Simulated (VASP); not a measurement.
# SrAl3O2 (P6/mmm) in VASP: relaxation of cell and atoms with PBE

Aim: the relaxation of cell and atoms of SrAl3O2 with PBE.

All numbers are computed with VASP 6.6.1; they aren't measurements. Logs are shortened: lines on timing, memory, paths and dates and some standing lists are left out, and cuts for length are marked.

## Step 1: The cell of the first run

It takes space group P6/mmm (No. 191, hexagonal). The conventional cell has a = 4.962 Å, b = 4.962 Å, c = 4.893 Å, α = 90.00°, β = 90.00°, γ = 120.00°. Within 3.3 Å of Sr (site symmetry 6/mmm) lie 6 Al at 2.48 Å. Within 3.3 Å of Al (site symmetry mmm) lie 4 Al at 2.48 Å and 2 Sr at 2.48 Å and 4 O at 2.83 Å. Within 3.8 Å of O (site symmetry -6m2) lie 6 Al at 2.83 Å and 3 O at 2.86 Å and 6 Sr at 3.77 Å.

The cell was generated, and may not be a known phase.

## Step 2: Relaxation of cell and atoms, PBE, collinear spin, ferromagnetic start

INCAR

```
ALGO = Normal ; EDIFF = 1E-6
EDIFFG = -0.04 ; ENCUT = 600
GGA = PE ; IBRION = 2
ISIF = 3 ; ISMEAR = 0
ISPIN = 2 ; LASPH = True
LCHARG = False ; LORBIT = 11
LREAL = False ; LWAVE = False
MAGMOM = 0 0 0 0 1 1 ; NELM = 150
NSW = 90 ; PREC = Accurate
SIGMA = 0.1
```

KPOINTS

```
k-points
0
Gamma
  6 6 4
```

POSCAR

```
SrAl3O2
1.0
    4.9618168400      0.0000000000      0.0000000000
   -2.4809084200      4.2970594300      0.0000000000
    0.0000000000      0.0000000000      4.8928511700
Sr Al O
1 3 2
Direct
    0.0000000000      0.0000000000      0.5000000000
    0.5000000000      0.0000000000      0.5000000000
    0.0000000000      0.5000000000      0.5000000000
    0.5000000000      0.5000000000      0.5000000000
    0.3333333300      0.6666666700      0.0000000000
    0.6666666700      0.3333333300      0.0000000000
```

Potentials or basis: VASP PAW PBE potentials, release 64 (Sr_sv, Al, O).

The run is started by

```bash
$ cat potpaw_PBE.64/Sr_sv/POTCAR potpaw_PBE.64/Al/POTCAR potpaw_PBE.64/O/POTCAR > POTCAR
$ mpirun -np 1 vasp_std > vasp.out
```

OUTCAR:

```text
EDIFF = 1E-6
   EDIFFG = -0.04
   ENCUT = 600
   GGA = PE
   IBRION = 2
   ISIF = 3
   ISMEAR = 0
   ISPIN = 2
   LASPH = True
   LORBIT = 11
   LREAL = False
   NELM = 150
   NSW = 90
   PREC = Accurate

 ion  position               nearest neighbor table
   1  0.000  0.000  0.500-   3 2.48   4 2.48   3 2.48   4 2.48   2 2.48   2 2.48
   2  0.500  0.000  0.500-   3 2.48   4 2.48   4 2.48   3 2.48   1 2.48   1 2.48
   3  0.000  0.500  0.500-   1 2.48   2 2.48   1 2.48   2 2.48   4 2.48   4 2.48
   4  0.500  0.500  0.500-   1 2.48   2 2.48   2 2.48   1 2.48   3 2.48   3 2.48
   5  0.333  0.667  0.000-
   6  0.667  0.333  0.000-

  LATTYP: Found a hexagonal cell.
 ALAT       =     4.9618168400
 C/A-ratio  =     0.9861007223

  Lattice vectors:

 A1 = (   4.9618168400,   0.0000000000,   0.0000000000)
 A2 = (  -2.4809084200,   4.2970594300,   0.0000000000)
 A3 = (   0.0000000000,   0.0000000000,   4.8928511700)

Analysis of symmetry for initial positions (statically):
=====================================================================
 Subroutine PRICEL returns:
 Original cell was already a primitive cell.

 Routine SETGRP: Setting up the symmetry group for a
 hexagonal supercell.

 Subroutine GETGRP returns: Found 24 space group operations
 (whereof 24 operations were pure point group operations)
 out of a pool of 24 trial point group operations.

The static configuration has the point symmetry D_6h.

Analysis of symmetry for dynamics (positions and initial velocities):
=====================================================================
 Subroutine PRICEL returns:
 Original cell was already a primitive cell.

 Routine SETGRP: Setting up the symmetry group for a
 hexagonal supercell.

 Subroutine GETGRP returns: Found 24 space group operations
 (whereof 24 operations were pure point group operations)
 out of a pool of 24 trial point group operations.

The dynamic configuration has the point symmetry D_6h.

Analysis of structural, dynamic, and magnetic symmetry:
=====================================================================
 Subroutine PRICEL returns:
 Original cell was already a primitive cell.

 Routine SETGRP: Setting up the symmetry group for a
 hexagonal supercell.

 Subroutine GETGRP returns: Found 24 space group operations
 (whereof 24 operations were pure point group operations)
 out of a pool of 24 trial point group operations.

The overall configuration has the point symmetry D_6h.

[... 112 lines left out ...]
   PSTRESS=    0.0 pullay stress
   NELECT =      31.0000    total number of electrons
   NUPDOWN=      -1.0000    fix difference up-down
   EMIN   =  10.00;   EMAX   =-10.00  energy-range for DOS
   EFERMI =   0.00;   METHOD = LEGACY
   ISMEAR =     0;   SIGMA  =   0.10  broadening in eV -4-tet -1-fermi 0-gaus
   EFERMI_NEDOS =   21; number of points for ismear=-14 and -15
   IALGO  =     38    algorithm
   IMIX   =      4    mixing-type and parameters
     AMIX     =   0.40;   BMIX     =  1.00
     AMIX_MAG =   1.60;   BMIX_MAG =  1.00
  volume/ion in A,a.u.               =      17.39       117.33
  Fermi-wavevector in a.u.,A,eV,Ry     =   1.092456  2.064443 16.238016  1.193461
  Thomas-Fermi vector in A             =   2.228722
   LORBIT       =     11    0 simple, 1 ext, 2 COOP (PROOUT), +10 PAW based schemes
   GGA     = PE    functional components
   LHFCALC =     F    Hartree Fock is set to
   AEXX    =    0.0000 exact exchange contribution
   IVDW    =     0    specifies the selected vdW correction
   LEPSILON=     F    determine dielectric tensor
   LRPA    =     F    only Hartree local field effects (RPA)
 conjugate gradient relaxation of ions
 spin polarized calculation
 Gauss-broadening in eV      SIGMA  =   0.10
  energy-cutoff  :      600.00
  volume of cell :      104.32
 maximum number of plane-waves:      3510
 NGX is ok and might be reduce to    40

--------------------------------------- Ionic step        1  -------------------------------------------

 number of electron      30.9999997 magnetization       0.6828992

 Free energy of the ion-electron system (eV)
  ---------------------------------------------------
  ext. energy  EPLUGINS =         0.00000000
  ---------------------------------------------------
  free energy    TOTEN  =       -14.31296314 eV

  energy without entropy =      -14.29515577  energy(sigma->0) =      -14.30405945

------------------------ aborting loop because EDIFF is reached ----------------------------------------

  FORCE on cell =-STRESS in cart. coord.  units (eV):
  Direction    XX          YY          ZZ          XY          YZ          ZX
  --------------------------------------------------------------------------------------
  -------------------------------------------------------------------------------------
  Total       30.1342679     30.1342679    -19.4375716      0.0000000      0.0000000      0.0000000
  in kB      462.8040314    462.8040309   -298.5234792      0.0000000      0.0000000      0.0000000
  external PRESSURE =     209.0281943 kB  Pullay stress =       0.0000000 kB
[... 2064 lines left out ...]
     19       8.3270      0.00000
     20      10.1008      0.00000

[... ionic steps 4 to 7 ...]

--------------------------------------- Ionic step        8  -------------------------------------------

 number of electron      31.0000004 magnetization      -0.0000002

 number of electron      31.0000004 magnetization       0.0000003
[... 81 lines left out ...]
 number of electron      31.0000008 magnetization       0.0000002

 number of electron      31.0000008 magnetization      -0.0000001

 Free energy of the ion-electron system (eV)
  ---------------------------------------------------
  ext. energy  EPLUGINS =         0.00000000
  ---------------------------------------------------
  free energy    TOTEN  =       -24.39090824 eV

  energy without entropy =      -24.38003812  energy(sigma->0) =      -24.38547318

 E-fermi :   5.5248     XC(G=0):  -9.7998

 val. band max:        5.4824936103   @ k =   0.5000  -0.0000   0.2500
 cond. band min:       5.5884018197   @ k =   0.5000  -0.0000   0.5000
 fundamental gap:      0.1059082094
 Fermi energy:         5.5248230924
[... 1002 lines left out ...]
  FREE ENERGIE OF THE ION-ELECTRON SYSTEM (eV)
  ---------------------------------------------------
  free  energy   TOTEN  =       -24.3909082384 eV

  energy  without entropy=      -24.3800381236  energy(sigma->0) =      -24.38547318

 reached required accuracy - stopping structural energy minimisation

 total charge

# of ion       s       p       d       tot
------------------------------------------
    1        2.080   5.722   0.370   8.172
    2        0.489   0.218   0.000   0.707
    3        0.489   0.218   0.000   0.707
    4        0.489   0.218   0.000   0.707
    5        1.619   3.274   0.000   4.893
    6        1.619   3.274   0.000   4.893
--------------------------------------------------
tot          6.786  12.923   0.370  20.079

 magnetization (x)

# of ion       s       p       d       tot
------------------------------------------
    1       -0.000  -0.000   0.000  -0.000
    2        0.000  -0.000   0.000   0.000
    3        0.000  -0.000   0.000   0.000
    4        0.000  -0.000   0.000   0.000
    5       -0.000  -0.000   0.000  -0.000
    6       -0.000  -0.000   0.000  -0.000
--------------------------------------------------
tot         -0.000  -0.000   0.000  -0.000
```

Wall time 21 min (1 thread of Oxide Virtual Turin-like, shared host); peak memory 0.31 GiB.

What came out:

```
Free energy                                           : -24.3909 eV
Relaxed volume                                        : 17.18 Å³/atom
Relaxed cell                                          : a = 6.181 Å, b = 6.181 Å, c = 3.116 Å, α = 90.00°, β = 90.00°, γ = 120.00°
Space group after relaxing (to 0.1 Å)                 : P6/mmm (No. 191)
Energy gained by relaxing                             : 1679.7 meV/atom
Ionic steps                                           : 10
Pressure after relaxing                               : -0.2 GPa
Net moment                                            : 0.00 μB per cell
Valence electrons inside the program's atomic spheres : Sr 8.17; Al 0.71; O 4.89
```

The path:
```
step  energy change (eV)  largest force (eV/Å)  pressure (GPa)  volume (Å³)
   1              0.0000                0.0000           20.90       104.32
   2             -8.1422                0.0000           -7.66       135.84
   3             -8.1953                0.0000           -8.26       137.25
   4             -9.5629                0.0000           -4.67       118.08
   5             -9.9417                0.0000           -1.54       108.64
   6             -9.7382                0.0000            8.63        90.34
   7            -10.0489                0.0000            0.98       102.28
   8            -10.0528                0.0000            1.80       100.80
   9            -10.0523                0.0000            1.42       101.50
  10            -10.0779                0.0000           -0.23       103.11
```

Final structure:
```cif
data_structure
_symmetry_space_group_name_H-M 'P 1'
_symmetry_Int_Tables_number 1
_cell_length_a 6.1813
_cell_length_b 6.1813
_cell_length_c 3.1161
_cell_angle_alpha 90.000
_cell_angle_beta 90.000
_cell_angle_gamma 120.000
_cell_volume 103.11
loop_
_atom_site_label
_atom_site_type_symbol
_atom_site_fract_x
_atom_site_fract_y
_atom_site_fract_z
_atom_site_occupancy
Sr1 Sr 0.00000 0.00000 0.50000 1
Al1 Al 0.50000 0.00000 0.50000 1
Al2 Al 0.00000 0.50000 0.50000 1
Al3 Al 0.50000 0.50000 0.50000 1
O1 O 0.33333 0.66667 0.00000 1
O2 O 0.66667 0.33333 0.00000 1
```

Levels at points of the mesh, in eV from the Fermi level:
Spin up:
| k point | band 11 | band 12 | band 13 | band 14 | band 15 | band 16 | band 17 | band 18 | band 19 | band 20 |
| --- | --- | --- | --- | --- | --- | --- | --- | --- | --- | --- |
| (0.00, 0.00, 0.00) | -4.92 | -3.76 | -3.54 | 0.18 | 0.18 | 0.18 | 0.22 | 0.22 | 1.12 | 4.42 |
| (0.50, 0.00, 0.00) | -3.70 | -3.62 | -2.84 | -2.34 | -1.66 | 0.24 | 0.53 | 0.55 | 1.28 | 3.94 |
| (0.00, 0.00, 0.50) | -4.08 | -4.08 | -1.63 | -1.63 | -0.65 | -0.19 | 0.55 | 0.55 | 0.72 | 0.72 |
| (0.50, 0.00, 0.50) | -4.43 | -3.84 | -2.12 | -1.39 | -0.29 | 0.06 | 0.75 | 0.85 | 0.90 | 2.38 |
Spin down:
```
           k point  band 13  band 14  band 15  band 16  band 17  band 18
(0.00, 0.00, 0.00)    -3.54     0.18     0.18     0.18     0.22     0.22
(0.50, 0.00, 0.00)    -2.84    -2.34    -1.66     0.24     0.53     0.55
(0.00, 0.00, 0.50)    -1.63    -1.63    -0.65    -0.19     0.55     0.55
(0.50, 0.00, 0.50)    -2.12    -1.39    -0.29     0.06     0.75     0.85
```

Caveat: a cell axis changed by over 15 % at a fixed basis, so the end point is rough.
